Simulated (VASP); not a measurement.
Runs of VASP 6.6.1 on Ba2SO. Symmetry: P4/mmm, No. 123, tetragonal system. Conventional cell: a = 4.293 Å, b = 4.293 Å, c = 6.078 Å, α = 90.00°, β = 90.00°, γ = 90.00°. O (site symmetry 4/mmm) has 6 Ba at 3.04 Å within 4.0 Å. Within 4.0 Å of Ba (site symmetry 4/mmm) lie 4 S at 3.04 Å and 2 O at 3.04 Å. Ba (site symmetry 4/mmm) has 4 O at 3.04 Å and 2 S at 3.04 Å within 4.0 Å. Within 4.0 Å of S (site symmetry 4/mmm) lie 6 Ba at 3.04 Å. 

```tsv
level	k mesh	gap on the mesh (eV)	pressure (GPa)
PBE	4 × 4 × 4	1.57	1.2
PBE	2 × 2 × 2	1.49	(a)
PBEsol	4 × 4 × 2	1.49	-0.7
PBE	6 × 6 × 4	1.57	1.2
```

Alike in all rows: task single point; potentials or basis VASP PAW PBE potentials, release 64 (O, Ba_sv, S); no spin polarisation; cell as given; cutoff (eV) 600; smearing gaussian 0.01 eV.

Question: Estimate the missing entries.

Answer: (a) 2.2.

Caveats: some runs use coarse meshes; spin-orbit coupling is left out, which moves the levels of the heavy elements; the PAW data sets were made with another functional, which shifts forces and pressure a little (at least some runs).

A k mesh can miss the band edges, and the runs leave out spin-orbit coupling on Ba.

Wall-clock times with 4 atoms in the input: PBEsol single point, 40 s; PBE single point (3 runs), 14 to 87 s each. They ran on one MPI rank of Intel Xeon (Emerald Rapids) or Intel Xeon 8481C. Launch command: `mpirun -np 1 vasp_std > vasp.out`. The times give a sense of scale, and aren't a controlled comparison. The hosts were shared with other jobs, which can slow a run.
